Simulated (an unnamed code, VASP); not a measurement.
B3Se2 in VASP and in the unnamed code

```
B Se
1.0
     1.55205    0.89608    7.75676
    -1.55205    0.89608    7.75676
     0.00000   -1.79215    7.75676
B Se
3 2
Direct
  0.00000 0.00000 0.00000
  0.16677 0.16677 0.16677
  0.83323 0.83323 0.83323
  0.39121 0.39121 0.39121
  0.60879 0.60879 0.60879
```

Alike in both runs: task relaxation of cell and atoms; functional PBE; k mesh 12 × 12 × 12; occupations gaussian, width 0.1 eV; no spin polarisation.

|  | VASP | unnamed code |
| --- | --- | --- |
| version | VASP 6.6.1 | unnamed code |
| potentials or method | VASP PAW PBE potentials, release 64 (B, Se) | scalar-relativistic, plane waves, PAW |
| plane-wave cutoff (eV) | 600 | 420 |
| valence electrons in the cell | 21 | 41 |

|  | VASP | unnamed code | unnamed code less VASP |
| --- | --- | --- | --- |
| gap on the k mesh at the Fermi level, each at its own relaxed structure (eV) | none | none | - |
| relaxed volume (Å³/atom) | 12.97 | 12.99 | +0.015 |
| relaxed length of the cell vector where the two differ most in proportion (Å) | 7.969 | 7.982 | +0.0131 |

A gap of «none» marks a metal or a gap that the smearing closes. VASP's potentials hold 21 valence electrons a cell and the unnamed code's 41, so a difference there can come from the potentials and not from the codes.

How long it took:

- unnamed code: 49 s of wall time on 1 thread of an Intel Xeon Platinum 8488C (Sapphire Rapids), started by `dft run input.yaml --threads 1 --pin off --max-ram 2560MiB --backend cpu --events-out ev --progress --plain --runs-dir out`.

Each run was timed once on a host shared with other jobs, which can slow it. The unnamed code's time covers its whole relaxation, of 4 steps. The unnamed code was a development build. These times show the scale of the cost.
